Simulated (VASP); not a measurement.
Write the native input for VASP 6.6.1 that does the following.

* Task: single point
* Functional: r2SCAN
* Potentials or basis: VASP PAW PBE potentials, release 64 (La, Sc_sv, O)
* Cutoff: 660 eV
* k mesh: 4 × 4 × 4
* Occupations: gaussian, width 0.01 eV
* Spin: no spin polarisation
* Dipole correction: no
* Further INCAR settings: ALGO = Normal; EDIFF = 1e-06; NBANDS = 96

Crystal: LaScO3.

```
CELL_PARAMETERS angstrom
5.79590 0.00000 0.00000
0.00000 8.09609 0.00000
0.00000 0.00000 5.67838
ATOMIC_POSITIONS crystal
La 0.95609 0.25000 0.01092
La 0.54391 0.75000 0.51092
La 0.45609 0.25000 0.48908
La 0.04391 0.75000 0.98908
Sc 0.50000 0.00000 0.00000
Sc 0.00000 0.00000 0.50000
Sc 0.00000 0.50000 0.50000
Sc 0.50000 0.50000 0.00000
O 0.53215 0.25000 0.90202
O 0.96785 0.75000 0.40202
O 0.03215 0.25000 0.59798
O 0.46785 0.75000 0.09798
O 0.29583 0.94787 0.70429
O 0.20417 0.05213 0.20429
O 0.79583 0.55213 0.79571
O 0.70417 0.44787 0.29571
O 0.70417 0.05213 0.29571
O 0.79583 0.94787 0.79571
O 0.20417 0.44787 0.20429
O 0.29583 0.55213 0.70429
```

The input as run:

POSCAR

```
LaScO3
1.0
    5.7959041260      0.0000000000      0.0000000000
    0.0000000000      8.0960934062      0.0000000000
    0.0000000000      0.0000000000      5.6783845525
La Sc O
4 4 12
Direct
    0.9560935503      0.2500000000      0.0109150152
    0.5439064497      0.7500000000      0.5109150152
    0.4560935503      0.2500000000      0.4890849848
    0.0439064497      0.7500000000      0.9890849848
    0.5000000000      0.0000000000      0.0000000000
    0.0000000000      0.0000000000      0.5000000000
    0.0000000000      0.5000000000      0.5000000000
    0.5000000000      0.5000000000      0.0000000000
    0.5321522222      0.2500000000      0.9020175312
    0.9678477778      0.7500000000      0.4020175312
    0.0321522222      0.2500000000      0.5979824688
    0.4678477778      0.7500000000      0.0979824688
    0.2958309834      0.9478736458      0.7042926353
    0.2041690166      0.0521263542      0.2042926353
    0.7958309834      0.5521263542      0.7957073647
    0.7041690166      0.4478736458      0.2957073647
    0.7041690166      0.0521263542      0.2957073647
    0.7958309834      0.9478736458      0.7957073647
    0.2041690166      0.4478736458      0.2042926353
    0.2958309834      0.5521263542      0.7042926353
```

INCAR.step1

```
ALGO = Normal ; EDIFF = 1E-5
ENCUT = 660 ; GGA = PE
GGA_COMPAT = F ; ISMEAR = 0
KPAR = 4 ; LASPH = T
LCHARG = F ; LMAXMIX = 6
LREAL = F ; LWAVE = T
NBANDS = 96 ; NELM = 200
PREC = Accurate ; SIGMA = 0.01
```

INCAR.step2

```
ALGO = Normal ; EDIFF = 1E-6
ENCUT = 660 ; GGA_COMPAT = F
ISIF = 2 ; ISMEAR = 0
ISTART = 1 ; KPAR = 4
LASPH = T ; LCHARG = T
LMAXMIX = 6 ; LMIXTAU = T
LREAL = F ; LVHAR = T
LWAVE = F ; METAGGA = R2SCAN
NBANDS = 96 ; NELM = 200
PREC = Accurate ; SIGMA = 0.01
```

KPOINTS

```
k-points
0
Gamma
  4 4 4
```

Potentials or basis: VASP PAW PBE potentials, release 64 (La, Sc_sv, O).

The run is started by

```console
$ cat potpaw_PBE.64/La/POTCAR potpaw_PBE.64/Sc_sv/POTCAR potpaw_PBE.64/O/POTCAR > POTCAR
$ cp INCAR.step1 INCAR
$ mpirun -np 4 vasp_std > vasp.out
$ cp INCAR.step2 INCAR
$ mpirun -np 4 vasp_std > vasp.out
```

Results of the run:

| Item | Value |
| --- | --- |
| Pressure | 0.4 GPa |
| Largest force | 0.068 eV/Å |
| Band gap on the k mesh | 4.52 eV |

Caveat: the PAW data sets were made with another functional, which shifts forces and pressure a little; spin-orbit coupling is left out, which moves the levels of the heavy elements.

Run time: 44 min on 4 MPI ranks on Oxide Virtual Turin-like Processor (shared host), peak memory 0.98 GiB a rank.
